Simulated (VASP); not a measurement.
A run of VASP 6.6.1 is set up as follows.

File INCAR:

```
ALGO = Normal
EDIFF = 1E-6
ENCUT = 500
GGA = PS
GGA_COMPAT = False
ISIF = 2
ISMEAR = 0
LASPH = True
LCHARG = False
LREAL = False
LWAVE = False
NBANDS = 16
NELM = 120
PREC = Accurate
SIGMA = 0.02
```

KPOINTS

```
k-points
0
Gamma
  10 10 10
```

POSCAR

```
InP
1.0
    0.0000000000      2.9392069938      2.9392069938
    2.9392069938      0.0000000000      2.9392069938
    2.9392069938      2.9392069938      0.0000000000
In P
1 1
Direct
    0.0000000000      0.0000000000      0.0000000000
    0.2500000000      0.2500000000      0.2500000000
```

Potentials or basis: VASP PAW PBE potentials, release 64 (In_d, P).

Command:

```console
$ cat potpaw_PBE.64/In_d/POTCAR potpaw_PBE.64/P/POTCAR > POTCAR
$ mpirun -np 1 vasp_std > vasp.out
```

Q: What does it give for the pressure?

A: 0.0 GPa.

Q: Predict the band gap on the k mesh.

A: 0.57 eV.

Caveat: semilocal functionals underestimate gaps, and a narrow one can read as zero; the PAW data sets were made with another functional, which shifts forces and pressure a little; spin-orbit coupling is left out, which moves the levels of the heavy elements.

The PBEsol single point behind this (2 atoms in its input) needed 33 s on one MPI rank of Intel Xeon Platinum 8259CL (Skylake/Cascade Lake). The host was shared with other jobs.
